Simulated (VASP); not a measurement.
Wanted: the native input for a VASP 6.6.1 run.

```
Task                   : relaxation of cell and atoms
Functional             : PBE
Potentials or basis    : VASP PAW PBE potentials, release 64 (Ba_sv, Zr_sv, O)
Cutoff                 : 600 eV
k mesh                 : 6 × 6 × 6
Occupations            : gaussian, width 0.02 eV
Spin                   : no spin polarisation
Dipole correction      : no
Further INCAR settings : ALGO = Normal; EDIFF = 1e-06; IBRION = 2; EDIFFG = -0.01; NSW = 80; ISIF = 3
```

The structure of BaZrO3 lies in POSCAR:

```
BaZrO3
1.0
    4.2456252997      0.0000000000      0.0000000000
    0.0000000000      4.2456252997      0.0000000000
    0.0000000000      0.0000000000      4.2456252997
Ba Zr O
1 1 3
Direct
    0.5000000000      0.5000000000      0.5000000000
    0.0000000000      0.0000000000      0.0000000000
    0.0000000000      0.5000000000      0.0000000000
    0.0000000000      0.0000000000      0.5000000000
    0.5000000000      0.0000000000      0.0000000000
```

These files were run (other wordings do the same):

INCAR

```
ALGO = Normal
EDIFF = 1E-6
EDIFFG = -0.01
ENCUT = 600
GGA = PE
IBRION = 2
ISIF = 3
ISMEAR = 0
LASPH = T
LCHARG = F
LREAL = F
LWAVE = F
NELM = 100
NSW = 80
PREC = Accurate
SIGMA = 0.02
```

KPOINTS

```
k-points
0
Gamma
  6 6 6
```

Potentials or basis: VASP PAW PBE potentials, release 64 (Ba_sv, Zr_sv, O).

Launch:

```bash
$ cat potpaw_PBE.64/Ba_sv/POTCAR potpaw_PBE.64/Zr_sv/POTCAR potpaw_PBE.64/O/POTCAR > POTCAR
$ mpirun -np 1 vasp_std > vasp.out
```

Results of the run:

| Quantity | Value |
| --- | --- |
| Relaxed volume | 15.19 Å³/atom |
| Relaxed cell | a = 4.234 Å, b = 4.234 Å, c = 4.234 Å, α = 90.00°, β = 90.00°, γ = 90.00° |
| Space group after relaxing (to 0.05 Å) | Pm-3m (No. 221) |
| Energy gained by relaxing | 0.4 meV/atom |
| Ionic steps | 3 |
| Pressure after relaxing | 0.0 GPa |
| Band gap on the k mesh | 3.12 eV, indirect (least direct gap 3.38 eV) |

Caveat: spin-orbit coupling is left out, which moves the levels of the heavy elements.

Run time: 3.2 min on 1 thread of Intel Xeon 8259CL (shared host), peak memory 0.24 GiB.
